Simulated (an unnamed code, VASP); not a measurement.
**One calculation of Pt, two programs**

The input INCAR:

```
SYSTEM = Pt
ALGO = Fast
EDIFF = 1E-7
ENCUT = 520
GGA = PS
ISIF = 2
ISMEAR = 0
LASPH = .TRUE.
LCHARG = .TRUE.
LELF = .TRUE.
LREAL = .FALSE.
LVHAR = .TRUE.
LWAVE = .FALSE.
NBANDS = 11
NELM = 60
PREC = Accurate
SIGMA = 0.15
```

File KPOINTS:

```
k-points
0
G
  22 22 22
  0 0 0
```

The input POSCAR:

```
Pt
1.0
   -1.5149103750      1.5149103750      1.5842200000
    1.5149103750     -1.5149103750      1.5842200000
    1.6535296250      1.6535296250     -1.5842200000
Pt
1
Direct
    0.0000000000      0.0000000000      0.0000000000
```

Input for the unnamed code:

```yaml
crystal:
  lattice:
    - [-1.514910375, 1.514910375, 1.58422]
    - [1.514910375, -1.514910375, 1.58422]
    - [1.653529625, 1.653529625, -1.58422]
  atoms:
    - { symbol: Pt, position: [0.0, 0.0, 0.0] }
basis:
  ecutwfc: 420
kpoints:
  mp_grid: { grid: [22, 22, 22] }
hamiltonian:
  xc: pbesol
scf:
  occupations: { method: gaussian, width: 0.15 }
output:
  forces: true
  stress: true
  eigenvalues: true
```

Change from the starting cell: strain +0.0875 x Voigt [0, 0, 0, 0, 0, 1], atoms carried along.

Alike in both runs: task single point; functional PBEsol; k mesh 22 × 22 × 22; occupations gaussian, width 0.15 eV; no spin polarisation.

|  | VASP | unnamed code |
| --- | --- | --- |
| version | VASP 6.6.1 | unnamed code |
| potentials or method | VASP PAW PBE potentials, release 64 (Pt) | scalar-relativistic, plane waves, PAW |
| plane-wave cutoff (eV) | 520 | 420 |
| valence electrons in the cell | 10 | 18 |

The unnamed code gave:

- gap on the k mesh at the Fermi level (eV): none
- pressure (GPa): -8.4
- traceless stress, the component that is largest in VASP (GPa): -12.30

Q: Estimate VASP's values.

A: gap on the k mesh at the Fermi level (eV): none; pressure (GPa): -8.7; traceless stress, the component that is largest in VASP (GPa): -12.23.

VASP's potentials were made for PBE, not for PBEsol. A gap of «none» marks a metal or a gap that the smearing closes. VASP's potentials hold 10 valence electrons a cell and the unnamed code's 18, so a difference there can come from the potentials and not from the codes.

Spin-orbit coupling is off throughout.

Time and hardware:

|  | unnamed code | VASP |
| --- | --- | --- |
| wall time | 17 s | not given |
| run on | 1 thread | 1 core |
| processor | Intel Xeon Platinum 8259CL (Skylake/Cascade Lake) | AMD EPYC 9R45 (Zen 5) |
| launch command | `dft run input.yaml --threads 1 --pin off --max-ram 2560MiB --backend cpu --events-out ev --progress --plain --runs-dir out` | `mpirun -np 1 vasp_std > vasp.out` |

Each run was timed once on a host shared with other jobs, which can slow it. A time includes anything else that the run computed. The unnamed code was a development build. These times show the scale of the cost.
